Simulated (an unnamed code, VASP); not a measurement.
# InAs in VASP and in the unnamed code

```
In As
1.0
     0.00000    3.01295    3.01295
     3.01295    0.00000    3.01295
     3.01295    3.01295    0.00000
In As
1 1
Cartesian
  0.0000 0.0000 0.0000
  1.5065 1.5065 1.5065
```

Alike in both runs: functional LDA; k mesh 12 × 12 × 12; occupations gaussian, width 0.1 eV; no spin polarisation.

The unnamed code relaxed the structure, and its values are those at the end. VASP's run is a single point on that final structure, the one shown.

```csv
,VASP,unnamed code
version,VASP 6.6.1,unnamed code
potentials or method,"VASP PAW LDA potentials, release 64 (In_d, As), cutoff 500 eV","scalar-relativistic, plane waves, PAW"
valence electrons in the cell,18,28
```

```tsv
	VASP	unnamed code	unnamed code less VASP
gap on the k mesh at the Fermi level (eV)	none	none	-
pressure (GPa)	0.1	0.0	-0.15
```

LDA's correlation is that of Perdew and Zunger in VASP and of Perdew and Wang (1992) in the unnamed code. A gap of «none» marks a metal or a gap that the smearing closes. VASP's potentials hold 18 valence electrons a cell and the unnamed code's 28, so a difference there can come from the potentials and not from the codes.

Cost of the runs:

- unnamed code: 12 s of wall time on 2 threads of an AMD EPYC 7R13 (Zen 3), started by `dft run input.yaml --threads 2 --pin off --max-ram 32768MiB --backend cpu --events-out ev --progress --plain --runs-dir out`.

Each run was timed once on a host shared with other jobs, which can slow it. The unnamed code's time covers its whole relaxation, of 5 steps. The unnamed code was a development build.
